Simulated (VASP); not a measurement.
Here is a VASP 6.6.1 calculation.

The input INCAR:

```
PREC = Accurate
ENCUT = 400
EDIFF = 1E-6
ISMEAR = -1
SIGMA = 0.05
LREAL = False
LASPH = True
NELM = 120
ALGO = Normal
ISIF = 2
LWAVE = False
LCHARG = False
LDIPOL = True
IDIPOL = 3
DIPOL = 0.5 0.5 0.500
GGA = PE
NBANDS = 36
GGA_COMPAT = False
NELMDL = -8
```

KPOINTS

```
regular mesh
0
Gamma
  10 10 1
```

POSCAR

```
Ag3Au2
1.0
    2.9151757342      0.0000000000      0.0000000000
   -1.4575878671      2.5246162423      0.0000000000
    0.0000000000      0.0000000000     24.4612821566
Ag Au
3 2
Direct
    0.6666666667      0.3333333333      0.3066069862
    0.3333333334      0.6666666667      0.5000000000
    0.0000000000      0.0000000000      0.6933930138
    0.0000000000      0.0000000000      0.4033034931
    0.6666666667      0.3333333333      0.5966965069
```

Potentials or basis: VASP PAW PBE potentials, release 64 (Ag, Au).

The run is started by

```bash
$ cat potpaw_PBE.64/Ag/POTCAR potpaw_PBE.64/Au/POTCAR > POTCAR
$ mpirun -np 1 vasp_std > vasp.out
```

(1) Predict the largest force.

(2) What does it give for the band gap on the k mesh?

Results:

(1) 0.223 eV/Å.

(2) zero (an odd number of electrons rules out a gap without spin polarisation).

Caveat: spin-orbit coupling is left out, which moves the levels of the heavy elements.

The PBE single point behind this (5 atoms in its input) took 2.1 min on one MPI rank of Intel Xeon 8481C. The host was shared with other jobs, which can slow a run.
